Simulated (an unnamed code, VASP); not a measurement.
# CdO, level by level in two programs

```
Cd O
1.0
     0.00000    2.30154    2.30154
     2.30154    0.00000    2.30154
     2.30154    2.30154    0.00000
Cd O
1 1
Direct
  0.00000 0.00000 0.00000
  0.50000 0.50000 0.50000
```

Single points on this cell with VASP 6.6.1 and the unnamed code. Each row is one pair of runs. Alike in all rows: spin: off; k mesh: 10 × 10 × 10; smearing: fermi-dirac, width 0.05 eV; the unnamed code's potentials, cutoff: unnamed-code PAW, 420 eV.

| level | VASP's potentials, cutoff | gap on the k mesh at the Fermi level (eV), VASP | gap on the k mesh at the Fermi level (eV), the unnamed code | pressure (GPa), VASP | pressure (GPa), the unnamed code |
| --- | --- | --- | --- | --- | --- |
| b88 exchange, pbe correlation | VASP PAW PBE potentials, release 64 (Cd, O), 600 eV | ? | none | ? | 16.5 |
| RPBE+D3(BJ) | VASP PAW PBE potentials, release 64 (Cd_sv_GW, O), 700 eV | none | none | -2.2 | -2.0 |
| revPBE+D4 | VASP PAW PBE potentials, release 64 (Cd_sv_GW, O), 700 eV | none | none | 12.7 | 12.8 |

Q: Fill in what VASP gave in row 1.

A: gap on the k mesh at the Fermi level (eV): none; pressure (GPa): 18.3.

VASP's potentials hold 18 valence electrons a cell and the unnamed code's 26 in some rows, so a difference there can come from the potentials and not from the codes.

A gap of «none» marks a metal or a gap that the smearing closes.

Wall times: RPBE+D3(BJ) single point in the unnamed code, 1.1 s on 2 threads. Between them, the runs used 1 to 2 threads of various AMD EPYC, Arm Neoverse and Intel Xeon processors. Each time covers all that its run computed. The hosts were shared, so the times are rough. The unnamed code was a development build.
